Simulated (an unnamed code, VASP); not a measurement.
## SbBr in VASP and in the unnamed code

```
Sb Br
1.0
     4.27591    0.00000    0.00000
     0.00000    4.27591    0.00000
     0.00000    0.00000    4.27591
Sb Br
1 1
Direct
  0.50000 0.50000 0.50000
  0.00000 0.00000 0.00000
```

Alike in both runs: task relaxation of cell and atoms; functional PBE; k mesh 4 × 4 × 4; occupations gaussian, width 0.1 eV; no spin polarisation.

|  | VASP | unnamed code |
| --- | --- | --- |
| version | VASP 6.6.1 | unnamed code |
| potentials or method | VASP PAW PBE potentials, release 64 (Sb, Br) | scalar-relativistic, plane waves, PAW |
| plane-wave cutoff (eV) | 500 | 420 |
| valence electrons in the cell | 12 | 22 |

VASP gave:

```
gap on the k mesh at the Fermi level, each at its own relaxed structure (eV)  : none
relaxed volume (Å³/atom)                                                      : 26.62
relaxed length of the cell vector where the two differ most in proportion (Å) : 3.762
```

Task: Estimate the unnamed code's values.

Result: gap on the k mesh at the Fermi level, each at its own relaxed structure (eV): none; relaxed volume (Å³/atom): 26.80; relaxed length of the cell vector where the two differ most in proportion (Å): 3.770.

A gap of «none» marks a metal or a gap that the smearing closes. VASP's potentials hold 12 valence electrons a cell and the unnamed code's 22, so a difference there can come from the potentials and not from the codes.

The k mesh is coarse, so the values compare programs but aren't converged. Spin-orbit coupling is off throughout. Noted on VASP's run: the volume moved by over 15 %.

Cost of the runs:

- unnamed code: 17 s of wall time on 1 thread of an AMD EPYC 7571, started by `dft run input.yaml --threads 1 --pin off --max-ram 2560MiB --backend cpu --events-out ev --progress --plain --runs-dir out`.

Each run was timed once on a shared host, so it is rough. The unnamed code's time covers its whole relaxation, of 6 steps. The unnamed code was a development build. These times show the scale of the cost.
